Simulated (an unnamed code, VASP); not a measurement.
## CdH2O2: VASP beside the unnamed code

INCAR

```
PREC = Accurate ; ENCUT = 700
EDIFF = 1E-6 ; ISMEAR = 0
SIGMA = 0.05 ; LREAL = False
LASPH = True ; NELM = 120
ALGO = Normal ; ISIF = 2
LWAVE = False ; LCHARG = False
GGA = PS ; NBANDS = 25
GGA_COMPAT = False
```

The input KPOINTS:

```
Automatic mesh
0
Gamma
  9 9 6
```

File POSCAR:

```
CdH2O2
1.0
    3.4627930753      0.0000000000      0.0000000000
   -1.7313965376      2.9988667712      0.0000000000
    0.0000000000      0.0000000000      4.5036899113
Cd H O
1 2 2
Direct
    0.0000000000      0.0000000000      0.0000000000
    0.6666666667      0.3333333333      0.5509607200
    0.3333333333      0.6666666667      0.4490392800
    0.6666666667      0.3333333333      0.7593720000
    0.3333333333      0.6666666667      0.2406280000
```

Input for the unnamed code:

```yaml
crystal:
  lattice:
    - [3.4627930753, 0.0, 0.0]
    - [-1.7313965376, 2.9988667712, 0.0]
    - [0.0, 0.0, 4.5036899113]
  atoms:
    - { symbol: Cd, position: [0.0, 0.0, 0.0] }
    - { symbol: H, position: [0.6666666667, 0.3333333333, 0.55096072] }
    - { symbol: H, position: [0.3333333333, 0.6666666667, 0.44903928] }
    - { symbol: O, position: [0.6666666667, 0.3333333333, 0.759372] }
    - { symbol: O, position: [0.3333333333, 0.6666666667, 0.240628] }
basis:
  ecutwfc: 420
kpoints:
  mp_grid: { grid: [9, 9, 6] }
hamiltonian:
  xc: pbesol
scf:
  occupations: { method: gaussian, width: 0.05 }
output:
  forces: true
  stress: true
  eigenvalues: true
```

Change from the starting cell: strain -0.015 along x and y, -0.030 along z, atoms carried along.

Alike in both runs: task single point; functional PBEsol; k mesh 9 × 9 × 6; occupations gaussian, width 0.05 eV; no spin polarisation.

|  | VASP | unnamed code |
| --- | --- | --- |
| version | VASP 6.6.1 | unnamed code |
| potentials or method | VASP PAW PBE potentials, release 64 (Cd_sv_GW, H, O) | scalar-relativistic, plane waves, PAW |
| plane-wave cutoff (eV) | 700 | 420 |
| valence electrons in the cell | 34 | 34 |

```tsv
	VASP	unnamed code	unnamed code less VASP
gap on the k mesh at the Fermi level (eV)	1.79	1.80	+0.002
least direct gap on the mesh (eV)	2.17	2.17	0.000
pressure (GPa)	8.1	8.0	-0.15
traceless stress, the component that is largest in VASP (GPa)	8.88	7.97	-0.902
rms of the force components (eV/Å)	1.085	0.985	-0.1003
```

VASP's potentials were made for PBE, not for PBEsol. Atom by atom the forces differ by 0.100 eV/Å (rms over components).
